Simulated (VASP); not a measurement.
Here is a VASP 6.6.1 calculation.

File INCAR:

```
PREC = Accurate ; ENCUT = 600
EDIFF = 1E-6 ; ISMEAR = 0
SIGMA = 0.01 ; LREAL = F
LASPH = T ; NELM = 120
ALGO = Normal ; ISIF = 2
LWAVE = F ; LCHARG = F
GGA = CA ; NBANDS = 11
GGA_COMPAT = F
```

The input KPOINTS:

```
regular mesh
0
Gamma
  6 6 6
```

Contents of POSCAR:

```
MgS
1.0
   -0.0209550714      2.5500143482      2.5500143482
    2.5500143482     -0.0209550714      2.5500143482
    2.5500143482      2.5500143482     -0.0209550714
Mg S
1 1
Direct
    0.0000000000      0.0000000000      0.0000000000
    0.5000000000      0.5000000000      0.5000000000
```

Potentials or basis: VASP PAW LDA potentials, release 64 (Mg, S).

Launch:

```console
$ cat potpaw_LDA.64/Mg/POTCAR potpaw_LDA.64/S/POTCAR > POTCAR
$ mpirun -np 1 vasp_std > vasp.out
```

Q: Predict the pressure.

A: -0.1 GPa.

Q: Predict the band gap on the k mesh.

A: 2.58 eV (least direct gap 3.80 eV).

Stress tensor (GPa, compression positive):
```
-0.13  0.46  0.46
 0.46 -0.13  0.46
 0.46  0.46 -0.13
```

A k mesh can miss the band edges.

Time and hardware: the LDA single point behind this (2 atoms in its input) took 14 s (wall time) on one MPI rank of Intel Xeon 8481C. The host was shared, so the time is rough.
